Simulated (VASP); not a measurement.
Here is a VASP 6.6.1 calculation.

POSCAR

```
NaCl
1.0
    0.0000000000      2.7899609457      2.7899609457
    2.7899609457      0.0000000000      2.7899609457
    2.7899609457      2.7899609457      0.0000000000
Na Cl
1 1
Direct
    0.0000000000      0.0000000000      0.0000000000
    0.5000000000      0.5000000000      0.5000000000
```

INCAR.step1

```
  PREC = Accurate
  ENCUT = 550
  ISMEAR = 0
  SIGMA = 0.01
  LREAL = F
  LASPH = T
  NELM = 120
  NBANDS = 14
  GGA = PE
  ALGO = Normal
  EDIFF = 1E-5
  LWAVE = T
  LCHARG = F
  GGA_COMPAT = F
```

The input INCAR.step2:

```
  PREC = Accurate
  ENCUT = 550
  EDIFF = 1E-6
  ISMEAR = 0
  SIGMA = 0.01
  LREAL = F
  LASPH = T
  NELM = 120
  ALGO = Normal
  ISIF = 2
  LWAVE = F
  LCHARG = T
  METAGGA = R2SCAN
  LMIXTAU = T
  LELF = T
  LVHAR = T
  NBANDS = 14
  ISTART = 1
  GGA_COMPAT = F
```

KPOINTS

```
regular mesh
0
Gamma
  8 8 8
```

Potentials or basis: VASP PAW PBE potentials, release 64 (Na_pv, Cl).

The run is started by

```sh
$ cat potpaw_PBE.64/Na_pv/POTCAR potpaw_PBE.64/Cl/POTCAR > POTCAR
$ cp INCAR.step1 INCAR
$ mpirun -np 1 vasp_std > vasp.out
$ cp INCAR.step2 INCAR
$ mpirun -np 1 vasp_std > vasp.out
```

Q: Predict the pressure.

A: 0.3 GPa.

Q: Estimate the band gap on the k mesh.

A: 6.06 eV.

Caveat: the PAW data sets were made with another functional, which shifts forces and pressure a little. r2SCAN opens gaps a little over a GGA but as a rule still falls short of measured ones.

Run time: the r2SCAN single point behind this (2 atoms in its input) took 89 s of wall time on one MPI rank of Intel Xeon 8481C. The host was shared with other jobs, which can slow a run.
